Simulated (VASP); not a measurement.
# In in VASP: single point with PBE

Aim: the single point of In with PBE.

Everything below comes from runs of VASP 6.6.1. Logs are shortened: lines on timing, memory, paths and dates and some standing lists are left out, and cuts for length are marked.

## Step 1: The cell of the first run

The cell holds a sublattice, 1 atom: a = 3.954 Å, b = 3.954 Å, c = 3.954 Å, α = 90.00°, β = 90.00°, γ = 90.00°.

## Step 2: Single point, PBE

The input, INCAR:

```
SYSTEM = In
ALGO = Normal ; EDIFF = 1E-6
ENCUT = 400 ; GGA = PE
GGA_COMPAT = .FALSE. ; ISIF = 2
ISMEAR = 0 ; LASPH = .TRUE.
LCHARG = .TRUE. ; LELF = .TRUE.
LREAL = .FALSE. ; LVHAR = .TRUE.
LWAVE = .FALSE. ; NBANDS = 12
NELM = 120 ; PREC = Accurate
SIGMA = 0.1
```

The input, KPOINTS:

```
k-points
0
G
  8 8 8
  0 0 0
```

The input, POSCAR:

```
In
1.0
    3.9540772400      0.0000000000      0.0000000000
    0.0000000000      3.9540772400      0.0000000000
    0.0000000000      0.0000000000      3.9540772400
In
1
Direct
    0.0000000000      0.0000000000      0.0000000000
```

Potentials or basis: VASP PAW PBE potentials, release 64 (In_d).

Started as:

```sh
$ cat potpaw_PBE.64/In_d/POTCAR > POTCAR
$ mpirun -np 1 vasp_std > vasp.out
```

OUTCAR:

```text
SYSTEM = In
   EDIFF = 1E-6
   ENCUT = 400
   GGA = PE
   ISIF = 2
   ISMEAR = 0
   LASPH = .TRUE.
   LREAL = .FALSE.
   NELM = 120
   PREC = Accurate

 ion  position               nearest neighbor table
   1  0.000  0.000  0.000-

  LATTYP: Found a simple cubic cell.
 ALAT       =     3.9540772400

  Lattice vectors:

 A1 = (   3.9540772400,   0.0000000000,   0.0000000000)
 A2 = (   0.0000000000,   3.9540772400,   0.0000000000)
 A3 = (   0.0000000000,   0.0000000000,   3.9540772400)

Analysis of symmetry for initial positions (statically):
=====================================================================
 Subroutine PRICEL returns:
 Original cell was already a primitive cell.

 Routine SETGRP: Setting up the symmetry group for a
 simple cubic supercell.

 Subroutine GETGRP returns: Found 48 space group operations
 (whereof 48 operations were pure point group operations)
 out of a pool of 48 trial point group operations.

The static configuration has the point symmetry O_h .

Analysis of symmetry for dynamics (positions and initial velocities):
=====================================================================
 Subroutine PRICEL returns:
 Original cell was already a primitive cell.

 Routine SETGRP: Setting up the symmetry group for a
 simple cubic supercell.

 Subroutine GETGRP returns: Found 48 space group operations
 (whereof 48 operations were pure point group operations)
 out of a pool of 48 trial point group operations.

The dynamic configuration has the point symmetry O_h .

 Subroutine INISYM returns: Found 48 space group operations
 (whereof 48 operations are pure point group operations),
 and found     1 'primitive' translations

----------------------------------------------------------------------------------------

                                     Primitive cell

  volume of cell :      61.8209

  direct lattice vectors                    reciprocal lattice vectors
     3.954077240  0.000000000  0.000000000     0.252903507  0.000000000  0.000000000
     0.000000000  3.954077240  0.000000000     0.000000000  0.252903507  0.000000000
     0.000000000  0.000000000  3.954077240     0.000000000  0.000000000  0.252903507

  length of vectors
     3.954077240  3.954077240  3.954077240     0.252903507  0.252903507  0.252903507

  position of ions in fractional coordinates (direct lattice)
     0.000000000  0.000000000  0.000000000

  ion indices of the primitive-cell ions
   primitive index   ion index
                 1           1

----------------------------------------------------------------------------------------

 KPOINTS: k-points

Automatic generation of k-mesh.
 Grid dimensions read from file:
 generate k-points for:    8    8    8

 Generating k-lattice:

  Cartesian coordinates                     Fractional coordinates (reciprocal lattice)
     0.031612938  0.000000000  0.000000000     0.125000000  0.000000000  0.000000000
     0.000000000  0.031612938  0.000000000     0.000000000  0.125000000  0.000000000
     0.000000000  0.000000000  0.031612938     0.000000000  0.000000000  0.125000000

  Length of vectors
     0.031612938  0.031612938  0.031612938

  Shift w.r.t. Gamma in fractional coordinates (k-lattice)
     0.000000000  0.000000000  0.000000000

 Subroutine IBZKPT returns following result:
 ===========================================

 Found     35 irreducible k-points:

 Following reciprocal coordinates:
            Coordinates               Weight
  0.000000  0.000000  0.000000      1.000000
  0.125000  0.000000  0.000000      6.000000
  0.250000  0.000000  0.000000      6.000000
  0.375000  0.000000  0.000000      6.000000
  0.500000  0.000000  0.000000      3.000000
  0.125000  0.125000  0.000000     12.000000
[... 16 lines left out ...]
  0.375000  0.375000  0.125000     24.000000
  0.500000  0.375000  0.125000     24.000000
 [... further k-points ...]
   k-points           NKPTS =     35   k-points in BZ     NKDIM =     35   number of bands    NBANDS=     12
   number of dos      NEDOS =    301   number of ions     NIONS =      1
   total plane-waves  NPLWV =  21952
   dimension x,y,z NGX =    28 NGY =   28 NGZ =   28
   dimension x,y,z NGXF=    56 NGYF=   56 NGZF=   56
   ions per type =               1
   NGX,Y,Z   is equivalent  to a cutoff of  11.77, 11.77, 11.77 a.u.
   NGXF,Y,Z  is equivalent  to a cutoff of  23.54, 23.54, 23.54 a.u.
 SYSTEM =  In
   PREC   = accura    normal or accurate (medium, high low for compatibility)
   ISTART =      0    job   : 0-new  1-cont  2-samecut
   ICHARG =      2    charge: 1-file 2-atom 10-const
   ISPIN  =      1    spin polarized calculation?
   LNONCOLLINEAR =      F non collinear calculations
   LSORBIT =      F    spin-orbit coupling
   LASPH  =      T    aspherical Exc in radial PAW
   ENCUT  =  400.0 eV  29.40 Ry    5.42 a.u.   6.45  6.45  6.45*2*pi/ulx,y,z
   NELM   =    120;   NELMIN=  2; NELMDL= -5     # of ELM steps
   EDIFF  = 0.1E-05   stopping-criterion for ELM
   LREAL  =      F    real-space projection
   EDIFFG = 0.1E-04   stopping-criterion for IOM
   NSW    =      0    number of steps for IOM
   IBRION =     -1    ionic relax: 0-MD 1-quasi-New 2-CG
   NFREE  =      0    steps in history (QN), initial steepest desc. (CG)
   ISIF   =      2    stress and relaxation
   ISYM   =      2    0-nonsym 1-usesym 2-fastsym
   POTIM  = 0.5000    time-step for ionic-motion
   TEBEG  =    0.0;   TEEND  =   0.0 temperature during run
   PSTRESS=    0.0 pullay stress
   NELECT =      13.0000    total number of electrons
   NUPDOWN=      -1.0000    fix difference up-down
   EMIN   =  10.00;   EMAX   =-10.00  energy-range for DOS
   EFERMI =   0.00;   METHOD = LEGACY
   ISMEAR =     0;   SIGMA  =   0.10  broadening in eV -4-tet -1-fermi 0-gaus
   EFERMI_NEDOS =   21; number of points for ismear=-14 and -15
   IALGO  =     38    algorithm
   IMIX   =      4    mixing-type and parameters
     AMIX     =   0.40;   BMIX     =  1.00
     AMIX_MAG =   1.60;   BMIX_MAG =  1.00
  volume/ion in A,a.u.               =      61.82       417.19
  Fermi-wavevector in a.u.,A,eV,Ry     =   0.973518  1.839683 12.894757  0.947738
  Thomas-Fermi vector in A             =   2.103904
   LORBIT       =      0    0 simple, 1 ext, 2 COOP (PROOUT), +10 PAW based schemes
   GGA     = PE    functional components
   LHFCALC =     F    Hartree Fock is set to
   AEXX    =    0.0000 exact exchange contribution
   IVDW    =     0    specifies the selected vdW correction
   LEPSILON=     F    determine dielectric tensor
   LRPA    =     F    only Hartree local field effects (RPA)
 non-spin polarized calculation
 Gauss-broadening in eV      SIGMA  =   0.10
  energy-cutoff  :      400.00
  volume of cell :       61.82
 maximum number of plane-waves:      1141
 NGX is ok and might be reduce to    28
   NGX = 13   NGY = 13   NGZ = 13

 number of electron      13.0000019 magnetization

 Free energy of the ion-electron system (eV)
  ---------------------------------------------------
  ext. energy  EPLUGINS =         0.00000000
  ---------------------------------------------------
  free energy    TOTEN  =        -1.74039221 eV

  energy without entropy =       -1.73658852  energy(sigma->0) =       -1.73849036

 E-fermi :   1.3206     XC(G=0):  -6.7007

 val. band max:        1.2961781513   @ k =   0.5000   0.5000   0.1250
 cond. band min:       1.3780896956   @ k =   0.5000   0.3750   0.2500
 fundamental gap:      0.0819115443
 Fermi energy:         1.3206480008

 k-point     1 :       0.0000    0.0000    0.0000
  band No.  band energies     occupation
      1     -13.6331      2.00000
      2     -13.6331      2.00000
      3     -13.5574      2.00000
      4     -13.5574      2.00000
      5     -13.5574      2.00000
      6      -4.8570      2.00000
      7       5.0010      0.00000
      8       5.0010      0.00000
      9       5.0010      0.00000
     10       6.9659      0.00000
     11       7.9932      0.00000
     12       7.9932      0.00000

 k-point     2 :       0.1250    0.0000    0.0000
  band No.  band energies     occupation
      1     -13.6326      2.00000
      2     -13.6236      2.00000
      3     -13.5602      2.00000
      4     -13.5602      2.00000
      5     -13.5571      2.00000
      6      -4.7343      2.00000
      7       3.6780      0.00000
      8       5.1182      0.00000
      9       5.1182      0.00000
     10       7.3594      0.00000
     11       8.1210      0.00000
     12       9.3267      0.00000

 k-point     3 :       0.2500    0.0000    0.0000
  band No.  band energies     occupation
      1     -13.6316      2.00000
      2     -13.6007      2.00000
      3     -13.5669      2.00000
      4     -13.5669      2.00000
      5     -13.5567      2.00000
      6      -4.3878      2.00000
      7       1.8987      0.00000
      8       5.4355      0.00000
      9       5.4355      0.00000
     10       7.8185      0.00000
     11       8.4988      0.00000
     12      11.4718      0.00000
[... 286 lines left out ...]
 k-point    23 :       0.3750    0.3750    0.1250
  band No.  band energies     occupation
      1     -13.5934      2.00000
      2     -13.5927      2.00000
      3     -13.5753      2.00000
      4     -13.5752      2.00000
      5     -13.5459      2.00000
      6      -2.8812      2.00000
      7       1.5855      0.00018
      8       1.6202      0.00002
      9       5.4770      0.00000
     10       5.9152      0.00000
     11       9.8235      0.00000
     12      10.3064      0.00000

 k-point    24 :       0.5000    0.3750    0.1250
  band No.  band energies     occupation
      1     -13.5963      2.00000
      2     -13.5910      2.00000
      3     -13.5781      2.00000
      4     -13.5749      2.00000
      5     -13.5379      2.00000
      6      -2.6258      2.00000
      7       1.0330      1.99995
      8       1.8659      0.00000
      9       5.3595      0.00000
     10       5.7081      0.00000
     11       9.6081      0.00000
     12      10.4289      0.00000

 [... further k-points ...]
[... 5 lines left out ...]
  --------------------------------------------------------------------------------------
  -------------------------------------------------------------------------------------
  Total       -1.3754903     -1.3754903     -1.3754903      0.0000000     -0.0000000      0.0000000
  in kB      -35.6477936    -35.6477936    -35.6477936      0.0000000     -0.0000000      0.0000000
  external PRESSURE =     -35.6477936 kB  Pullay stress =       0.0000000 kB

 VOLUME and BASIS-vectors are now :
 -----------------------------------------------------------------------------
  energy-cutoff  :      400.00
  volume of cell :       61.82
      direct lattice vectors                 reciprocal lattice vectors
     3.954077240  0.000000000  0.000000000     0.252903507  0.000000000  0.000000000
     0.000000000  3.954077240  0.000000000     0.000000000  0.252903507  0.000000000
     0.000000000  0.000000000  3.954077240     0.000000000  0.000000000  0.252903507

 POSITION                                       TOTAL-FORCE (eV/Angst)
 -----------------------------------------------------------------------------------
      0.00000      0.00000      0.00000         0.000000      0.000000      0.000000
 -----------------------------------------------------------------------------------
    total drift:                               -0.000000     -0.000000     -0.000000

  FREE ENERGIE OF THE ION-ELECTRON SYSTEM (eV)
  ---------------------------------------------------
  free  energy   TOTEN  =        -1.7403922088 eV

  energy  without entropy=       -1.7365885179  energy(sigma->0) =       -1.73849036
```

It took 23 s on 1 thread of Intel Xeon 8259CL, shared host; peak memory 0.16 GiB.

What came out:

| Quantity | Value |
| --- | --- |
| Free energy | -1.7404 eV |
| Pressure | -3.6 GPa |

Caveat: spin-orbit coupling is left out, which moves the levels of the heavy elements.
